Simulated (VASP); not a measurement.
## ZrO2: single point with PBEsol

Crystal: ZrO2.

```
CELL_PARAMETERS angstrom
0.00000 -2.51338 -2.51338
-2.51338 0.00000 -2.51338
2.51338 2.51338 -5.02676
ATOMIC_POSITIONS crystal
Zr 0.50941 0.50424 0.50000
Zr 0.99059 0.99576 0.00000
O 0.12669 0.12576 0.62500
O 0.62331 0.62424 0.12500
O 0.37331 0.37424 0.87500
O 0.87669 0.87576 0.37500
```

```yaml
Program: VASP 6.6.1
Task: single point
Functional: PBEsol
Potentials_or_basis: VASP PAW PBE potentials, release 64 (Zr_sv, O)
Cutoff: 600 eV
k_mesh: 9 × 9 × 8
Occupations: gaussian, width 0.05 eV
Spin: no spin polarisation
```

| Property | Result |
| --- | --- |
| Pressure | 6.4 GPa |
| Largest force | 0.250 eV/Å |
| Band gap on the k mesh | 3.44 eV |

Forces on the atoms (eV/Å):
```
Zr   0.063  0.138  0.199
Zr  -0.063 -0.138 -0.199
O    0.012  0.003 -0.004
O    0.016  0.011  0.007
O   -0.012 -0.003  0.004
O   -0.016 -0.011 -0.007
```

Stress tensor (GPa, compression positive):
```
6.40 0.04 0.05
0.04 6.36 0.11
0.05 0.11 6.30
```

Levels at points of the mesh, in eV from the valence-band top:
```tsv
k point	band 20	band 21	band 22	band 23	band 24	band 25	band 26	band 27	band 28	band 29
(0.00, 0.00, 0.00)	-1.65	-1.65	-0.52	-0.51	-0.51	3.44	3.44	4.14	4.16	6.49
(0.00, 0.00, 0.50)	-1.64	-1.39	-1.38	-1.26	-1.26	4.16	4.17	4.26	4.26	7.04
```

Run time: 18 min on 1 thread of Intel Xeon 8259CL (shared host), peak memory 0.69 GiB.

Caveat: the PAW data sets were made with another functional, which shifts forces and pressure a little. A k mesh can miss the band edges.
